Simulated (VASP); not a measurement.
# HF in VASP: further runs

The runs below take HF through single point, with PBE.

Everything below comes from runs of VASP 6.6.1. Logs are shortened: lines on timing, memory, paths and dates and some standing lists are left out, and cuts for length are marked.

### Step 1. The cell of the first run

The cell holds a disordered packing, 20 atoms: a = 6.980 Å, b = 6.980 Å, c = 6.980 Å, α = 90.00°, β = 90.00°, γ = 90.00°.

### Step 2. Single point, PBE

Input file INCAR:

```
SYSTEM = HF
ALGO = Normal
EDIFF = 1E-6
ENCUT = 1010
GGA = PE
GGA_COMPAT = .False.
ISIF = 2
ISMEAR = -1
LASPH = .True.
LCHARG = .True.
LELF = .True.
LREAL = Auto
LVHAR = .True.
LWAVE = .False.
NBANDS = 56
NELM = 120
PREC = Accurate
SIGMA = 0.05
```

Input file KPOINTS:

```
k-points
0
Gamma
  1 1 1
  0 0 0
```

Input file POSCAR:

```
HF
1.0
    6.9795320000      0.0000000000      0.0000000000
    0.0000000000      6.9795320000      0.0000000000
    0.0000000000      0.0000000000      6.9795320000
F H
10 10
Direct
    0.5288033639      0.1151796424      0.2553179783
    0.5997536798      0.4553600442      0.6781973347
    0.2050424011      0.4168904161      0.3645516633
    0.6676665427      0.6185085189      0.3490205360
    0.9251193346      0.1778915836      0.3834354510
    0.9567976764      0.8676369705      0.9713975092
    0.2171205748      0.0187405115      0.1171138695
    0.4021616349      0.5922460131      1.1065211822
    0.8882830539      0.9394755981      0.6453011463
    0.3083158011      0.6691709415      0.7624006882
    0.4343844258      0.0624540442      0.1695529156
    0.6243112002      0.4822816200      0.5426581610
    0.2684707227      0.4240398926      0.2464205336
    0.5620290873      0.6278071366      0.2635993359
    1.0449124669      0.2492717277      0.3675747887
    0.9089721202      0.9108920197      0.8535386040
    0.1290201120     -0.0489001268      0.0325523259
    0.3675891163      0.6577661654      0.9864701530
    0.9117086934      0.9885476562      0.5143468072
    0.4068037800      0.5979770563      0.7041159780
```

Potentials or basis: VASP PAW PBE potentials, release 64 (F_h, H_h).

Command:

```sh
$ cat potpaw_PBE.64/F_h/POTCAR potpaw_PBE.64/H_h/POTCAR > POTCAR
$ mpirun -np 1 vasp_gam > vasp.out
```

OUTCAR:

```text
SYSTEM = HF
   EDIFF = 1E-6
   ENCUT = 1010
   GGA = PE
   ISIF = 2
   ISMEAR = -1
   LASPH = .True.
   LREAL = Auto
   NELM = 120
   PREC = Accurate

 ion  position               nearest neighbor table
   1  0.529  0.115  0.255-  11 0.96
   2  0.600  0.455  0.678-  12 0.98
   3  0.205  0.417  0.365-  13 0.94
   4  0.668  0.619  0.349-  14 0.95
   5  0.925  0.178  0.383-  15 0.98
   6  0.957  0.868  0.971-  16 0.94
   7  0.217  0.019  0.117-  17 0.97
   8  0.402  0.592  0.107-  18 0.98
   9  0.888  0.939  0.645-  19 0.99
  10  0.308  0.669  0.762-  20 0.94
  11  0.434  0.062  0.170-   1 0.96
  12  0.624  0.482  0.543-   2 0.98
  13  0.268  0.424  0.246-   3 0.94
  14  0.562  0.628  0.264-   4 0.95
  15  0.045  0.249  0.368-   5 0.98
  16  0.909  0.911  0.854-   6 0.94
  17  0.129  0.951  0.033-   7 0.97
  18  0.368  0.658  0.986-   8 0.98
  19  0.912  0.989  0.514-   9 0.99
  20  0.407  0.598  0.704-  10 0.94

  LATTYP: Found a simple cubic cell.
 ALAT       =     6.9795320000

  Lattice vectors:

 A1 = (   6.9795320000,   0.0000000000,   0.0000000000)
 A2 = (   0.0000000000,   6.9795320000,   0.0000000000)
 A3 = (   0.0000000000,   0.0000000000,   6.9795320000)

Analysis of symmetry for initial positions (statically):
=====================================================================
 Subroutine PRICEL returns:
 Original cell was already a primitive cell.

 Routine SETGRP: Setting up the symmetry group for a
 simple cubic supercell.

 Subroutine GETGRP returns: Found  1 space group operations
 (whereof  1 operations were pure point group operations)
 out of a pool of 48 trial point group operations.

The static configuration has the point symmetry C_1 .

Analysis of symmetry for dynamics (positions and initial velocities):
=====================================================================
 Subroutine PRICEL returns:
 Original cell was already a primitive cell.

 Routine SETGRP: Setting up the symmetry group for a
 simple cubic supercell.

 Subroutine GETGRP returns: Found  1 space group operations
 (whereof  1 operations were pure point group operations)
 out of a pool of 48 trial point group operations.

The dynamic configuration has the point symmetry C_1 .

 Subroutine INISYM returns: Found  1 space group operations
 (whereof  1 operations are pure point group operations),
 and found     1 'primitive' translations

----------------------------------------------------------------------------------------

                                     Primitive cell

  volume of cell :     340.0000

  direct lattice vectors                    reciprocal lattice vectors
     6.979532000  0.000000000  0.000000000     0.143276082  0.000000000  0.000000000
     0.000000000  6.979532000  0.000000000     0.000000000  0.143276082  0.000000000
     0.000000000  0.000000000  6.979532000     0.000000000  0.000000000  0.143276082

  length of vectors
     6.979532000  6.979532000  6.979532000     0.143276082  0.143276082  0.143276082

  position of ions in fractional coordinates (direct lattice)
     0.528803364  0.115179642  0.255317978
     0.599753680  0.455360044  0.678197335
     0.205042401  0.416890416  0.364551663
     0.667666543  0.618508519  0.349020536
     0.925119335  0.177891584  0.383435451
     0.956797676  0.867636971  0.971397509
     0.217120575  0.018740511  0.117113870
     0.402161635  0.592246013  0.106521182
     0.888283054  0.939475598  0.645301146
     0.308315801  0.669170941  0.762400688
     0.434384426  0.062454044  0.169552916
     0.624311200  0.482281620  0.542658161
     0.268470723  0.424039893  0.246420534
     0.562029087  0.627807137  0.263599336
     0.044912467  0.249271728  0.367574789
     0.908972120  0.910892020  0.853538604
     0.129020112  0.951099873  0.032552326
     0.367589116  0.657766165  0.986470153
     0.911708693  0.988547656  0.514346807
     0.406803780  0.597977056  0.704115978

  ion indices of the primitive-cell ions
   primitive index   ion index
                 1           1
                 2           2
                 3           3
                 4           4
                 5           5
                 6           6
                 7           7
                 8           8
                 9           9
                10          10
                11          11
                12          12
                13          13
                14          14
                15          15
                16          16
                17          17
                18          18
                19          19
                20          20

----------------------------------------------------------------------------------------

 KPOINTS: k-points

Automatic generation of k-mesh.
 Grid dimensions read from file:
 generate k-points for:    1    1    1

 Generating k-lattice:

  Cartesian coordinates                     Fractional coordinates (reciprocal lattice)
     0.143276082  0.000000000  0.000000000     1.000000000  0.000000000  0.000000000
     0.000000000  0.143276082  0.000000000     0.000000000  1.000000000  0.000000000
     0.000000000  0.000000000  0.143276082     0.000000000  0.000000000  1.000000000

  Length of vectors
     0.143276082  0.143276082  0.143276082

  Shift w.r.t. Gamma in fractional coordinates (k-lattice)
     0.000000000  0.000000000  0.000000000

 Subroutine IBZKPT returns following result:
 ===========================================

 Found      1 irreducible k-points:

 Following reciprocal coordinates:
            Coordinates               Weight
  0.000000  0.000000  0.000000      1.000000
   k-points           NKPTS =      1   k-points in BZ     NKDIM =      1   number of bands    NBANDS=     56
   number of dos      NEDOS =    301   number of ions     NIONS =     20
   total plane-waves  NPLWV = 373248
   dimension x,y,z NGX =    72 NGY =   72 NGZ =   72
   dimension x,y,z NGXF=   144 NGYF=  144 NGZF=  144
   ions per type =              10  10
   NGX,Y,Z   is equivalent  to a cutoff of  17.15, 17.15, 17.15 a.u.
   NGXF,Y,Z  is equivalent  to a cutoff of  34.30, 34.30, 34.30 a.u.
 SYSTEM =  HF
   PREC   = accura    normal or accurate (medium, high low for compatibility)
   ISTART =      0    job   : 0-new  1-cont  2-samecut
   ICHARG =      2    charge: 1-file 2-atom 10-const
   ISPIN  =      1    spin polarized calculation?
   LNONCOLLINEAR =      F non collinear calculations
   LSORBIT =      F    spin-orbit coupling
   LASPH  =      T    aspherical Exc in radial PAW
   ENCUT  = 1010.0 eV  74.23 Ry    8.62 a.u.  18.09 18.09 18.09*2*pi/ulx,y,z
   NELM   =    120;   NELMIN=  2; NELMDL= -5     # of ELM steps
   EDIFF  = 0.1E-05   stopping-criterion for ELM
   LREAL  =      T    real-space projection
   EDIFFG = 0.1E-04   stopping-criterion for IOM
   NSW    =      0    number of steps for IOM
   IBRION =     -1    ionic relax: 0-MD 1-quasi-New 2-CG
   NFREE  =      0    steps in history (QN), initial steepest desc. (CG)
   ISIF   =      2    stress and relaxation
   ISYM   =      2    0-nonsym 1-usesym 2-fastsym
   POTIM  = 0.5000    time-step for ionic-motion
   TEBEG  =    0.0;   TEEND  =   0.0 temperature during run
   PSTRESS=    0.0 pullay stress
   NELECT =      80.0000    total number of electrons
   NUPDOWN=      -1.0000    fix difference up-down
   EMIN   =  10.00;   EMAX   =-10.00  energy-range for DOS
   EFERMI =   0.00;   METHOD = LEGACY
   ISMEAR =    -1;   SIGMA  =   0.05  broadening in eV -4-tet -1-fermi 0-gaus
   EFERMI_NEDOS =   21; number of points for ismear=-14 and -15
   IALGO  =     38    algorithm
   IMIX   =      4    mixing-type and parameters
     AMIX     =   0.40;   BMIX     =  1.00
     AMIX_MAG =   1.60;   BMIX_MAG =  1.00
  volume/ion in A,a.u.               =      17.00       114.72
  Fermi-wavevector in a.u.,A,eV,Ry     =   1.010676  1.909900 13.897882  1.021466
  Thomas-Fermi vector in A             =   2.143679
   LORBIT       =      0    0 simple, 1 ext, 2 COOP (PROOUT), +10 PAW based schemes
   GGA     = PE    functional components
   LHFCALC =     F    Hartree Fock is set to
   AEXX    =    0.0000 exact exchange contribution
   IVDW    =     0    specifies the selected vdW correction
   LEPSILON=     F    determine dielectric tensor
   LRPA    =     F    only Hartree local field effects (RPA)
 non-spin polarized calculation
  energy-cutoff  :     1010.00
  volume of cell :      340.00
 maximum number of plane-waves:     12419
   NGX = 37   NGY = 37   NGZ = 37

 number of electron      79.9999998 magnetization

 Free energy of the ion-electron system (eV)
  ---------------------------------------------------
  ext. energy  EPLUGINS =         0.00000000
  ---------------------------------------------------
  free energy    TOTEN  =       -82.41101119 eV

  energy without entropy =      -82.41101119  energy(sigma->0) =      -82.41101119

 E-fermi :  -4.9069     XC(G=0):  -5.5225

 val. band max:       -6.2194851070   @ k =   0.0000   0.0000   0.0000
 cond. band min:       0.2010765586   @ k =   0.0000   0.0000   0.0000
 fundamental gap:      6.4205616656
 Fermi energy:        -4.9068634930

 k-point     1 :       0.0000    0.0000    0.0000
  band No.  band energies     occupation
      1     -28.9554      2.00000
      2     -28.6472      2.00000
      3     -28.5307      2.00000
      4     -28.3557      2.00000
      5     -27.9362      2.00000
      6     -27.6617      2.00000
      7     -27.4990      2.00000
      8     -27.4358      2.00000
      9     -27.1763      2.00000
     10     -26.3742      2.00000
     11     -13.2183      2.00000
     12     -13.1758      2.00000
     13     -12.2289      2.00000
     14     -11.9248      2.00000
     15     -11.7804      2.00000
     16     -11.5097      2.00000
     17     -11.0832      2.00000
     18     -10.5689      2.00000
     19     -10.1355      2.00000
     20      -9.5633      2.00000
     21      -8.7882      2.00000
     22      -8.7307      2.00000
     23      -8.2926      2.00000
     24      -8.2124      2.00000
     25      -8.1193      2.00000
     26      -8.1133      2.00000
     27      -8.0123      2.00000
     28      -7.9830      2.00000
     29      -7.8140      2.00000
     30      -7.7288      2.00000
     31      -7.6482      2.00000
     32      -7.5613      2.00000
     33      -7.5368      2.00000
     34      -7.3837      2.00000
     35      -7.3454      2.00000
     36      -7.3131      2.00000
     37      -7.1257      2.00000
     38      -7.0102      2.00000
     39      -6.2865      2.00000
     40      -6.2195      2.00000
     41       0.2011      0.00000
     42       3.0239      0.00000
     43       3.2938      0.00000
     44       3.4401      0.00000
     45       3.7064      0.00000
     46       3.8605      0.00000
     47       4.0177      0.00000
     48       5.3184      0.00000
     49       5.5284      0.00000
     50       5.7810      0.00000
     51       5.8309      0.00000
     52       6.1298      0.00000
 [bands above 52 left out]

------------------------ aborting loop because EDIFF is reached ----------------------------------------

  FORCE on cell =-STRESS in cart. coord.  units (eV):
  Direction    XX          YY          ZZ          XY          YZ          ZX
  --------------------------------------------------------------------------------------
  -------------------------------------------------------------------------------------
  Total        1.6107332     -0.6405099      0.4971929     -0.0328635      0.5852385      0.7730076
  in kB        7.5902361     -3.0182663      2.3429151     -0.1548622      2.7578113      3.6426333
  external PRESSURE =       2.3049616 kB  Pullay stress =       0.0000000 kB

 VOLUME and BASIS-vectors are now :
 -----------------------------------------------------------------------------
  energy-cutoff  :     1010.00
  volume of cell :      340.00
      direct lattice vectors                 reciprocal lattice vectors
     6.979532000  0.000000000  0.000000000     0.143276082  0.000000000  0.000000000
     0.000000000  6.979532000  0.000000000     0.000000000  0.143276082  0.000000000
     0.000000000  0.000000000  6.979532000     0.000000000  0.000000000  0.143276082

 POSITION                                       TOTAL-FORCE (eV/Angst)
 -----------------------------------------------------------------------------------
      3.69080      0.80390      1.78200        -0.183906     -0.188480     -0.488906
      4.18600      3.17820      4.73350        -0.215932      0.320311     -1.014659
      1.43110      2.90970      2.54440        -0.363587     -0.298442      0.478875
      4.66000      4.31690      2.43600         0.138149     -0.130724      0.464942
      6.45690      1.24160      2.67620         0.730140      0.225828     -0.190654
      6.67800      6.05570      6.77990         0.010377     -0.751268      1.234143
      1.51540      0.13080      0.81740         0.493630      0.168910      0.003959
      2.80690      4.13360      0.74347        -0.255291      0.368418     -0.545600
      6.19980      6.55710      4.50390        -0.093173     -0.040159     -1.382260
      2.15190      4.67050      5.32120        -0.619753      0.694107      0.723495
      3.03180      0.43590      1.18340         0.316596      0.314769      0.621633
      4.35740      3.36610      3.78750         0.147263     -0.015404      0.723183
      1.87380      2.95960      1.71990         0.260078      0.165160     -0.422045
      3.92270      4.38180      1.83980         0.057967      0.022292     -0.289007
      0.31347      1.73980      2.56550        -0.727967     -0.330429      0.178805
      6.34420      6.35760      5.95730        -0.151374      0.326157     -1.270109
      0.90050      6.63823      0.22720        -0.331550      0.116667      0.185749
      2.56560      4.59090      6.88510         0.056816     -0.568254      0.115685
      6.36330      6.89960      3.58990        -0.182135      0.354308      1.131001
      2.83930      4.17360      4.91440         0.913652     -0.753768     -0.258230
 -----------------------------------------------------------------------------------
    total drift:                               -0.000179     -0.000217     -0.004391

  FREE ENERGIE OF THE ION-ELECTRON SYSTEM (eV)
  ---------------------------------------------------
  free  energy   TOTEN  =       -82.4110111902 eV

  energy  without entropy=      -82.4110111902  energy(sigma->0) =      -82.41101119
```

Wall time 2.7 min (1 thread of Intel Xeon Platinum 8375C at 2.90GHz (Ice Lake), shared host); peak memory 0.7 GiB.

What came out:

```
Free energy   : -82.4110 eV
Pressure      : 0.2 GPa
Largest force : 1.445 eV/Å
```

Forces on the atoms (eV/Å):
```
F   -0.184 -0.188 -0.489
F   -0.216  0.320 -1.015
F   -0.364 -0.298  0.479
F    0.138 -0.131  0.465
F    0.730  0.226 -0.191
F    0.010 -0.751  1.234
F    0.494  0.169  0.004
F   -0.255  0.368 -0.546
F   -0.093 -0.040 -1.382
F   -0.620  0.694  0.723
H    0.317  0.315  0.622
H    0.147 -0.015  0.723
H    0.260  0.165 -0.422
H    0.058  0.022 -0.289
H   -0.728 -0.330  0.179
H   -0.151  0.326 -1.270
H   -0.332  0.117  0.186
H    0.057 -0.568  0.116
H   -0.182  0.354  1.131
H    0.914 -0.754 -0.258
```

Levels at points of the mesh, in eV from the Fermi level:
| k point | band 38 | band 39 | band 40 | band 41 | band 42 | band 43 |
| --- | --- | --- | --- | --- | --- | --- |
| (0.00, 0.00, 0.00) | -2.10 | -1.38 | -1.31 | 5.11 | 7.93 | 8.20 |

Caveat: the k points lie up to 0.90 Å⁻¹ apart, too coarse for converged energies, forces and pressures; the atoms stand as in a frame of molecular dynamics.

[end of part 1 of 2]
